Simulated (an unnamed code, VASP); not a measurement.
## Two plane-wave programs on ZnSe5

```
Zn Se
1.0
     4.65132    0.00000    0.00000
    -2.32566    4.02816    0.00000
     0.00000    0.00000    6.80865
Zn Se
1 5
Direct
  0.00000 0.00000 0.00000
  0.33333 0.66667 0.76367
  0.33333 0.66667 0.23633
  0.66667 0.33333 0.23633
  0.66667 0.33333 0.76367
  0.00000 0.00000 0.50000
```

Alike in both runs: task relaxation of cell and atoms; functional PBE; k mesh 12 × 12 × 6; occupations gaussian, width 0.1 eV; no spin polarisation.

|  | VASP | unnamed code |
| --- | --- | --- |
| version | VASP 6.6.1 | unnamed code |
| potentials or method | VASP PAW PBE potentials, release 64 (Zn, Se) | scalar-relativistic, plane waves, PAW |
| plane-wave cutoff (eV) | 600 | 420 |
| valence electrons in the cell | 42 | 92 |

The unnamed code gave:

- gap on the k mesh at the Fermi level, each at its own relaxed structure (eV): none
- relaxed volume (Å³/atom): 21.21
- relaxed length of the cell vector where the two differ most in proportion (Å): 6.694

Q: What did VASP give for the same quantities?

A: gap on the k mesh at the Fermi level, each at its own relaxed structure (eV): none; relaxed volume (Å³/atom): 21.23; relaxed length of the cell vector where the two differ most in proportion (Å): 6.700.

A gap of «none» marks a metal or a gap that the smearing closes. VASP's potentials hold 42 valence electrons a cell and the unnamed code's 92, so a difference there can come from the potentials and not from the codes.

Cost of the runs:

- unnamed code: 246 s of wall time on 1 thread of an Intel Xeon Platinum 8259CL (Skylake/Cascade Lake), started by `dft run input.yaml --threads 1 --pin off --max-ram 2560MiB --backend cpu --events-out ev --progress --plain --runs-dir out`.

Each run was timed once on a shared host, so it is rough. The unnamed code's time covers its whole relaxation, of 5 steps. The unnamed code was a development build. These times show the scale of the cost.
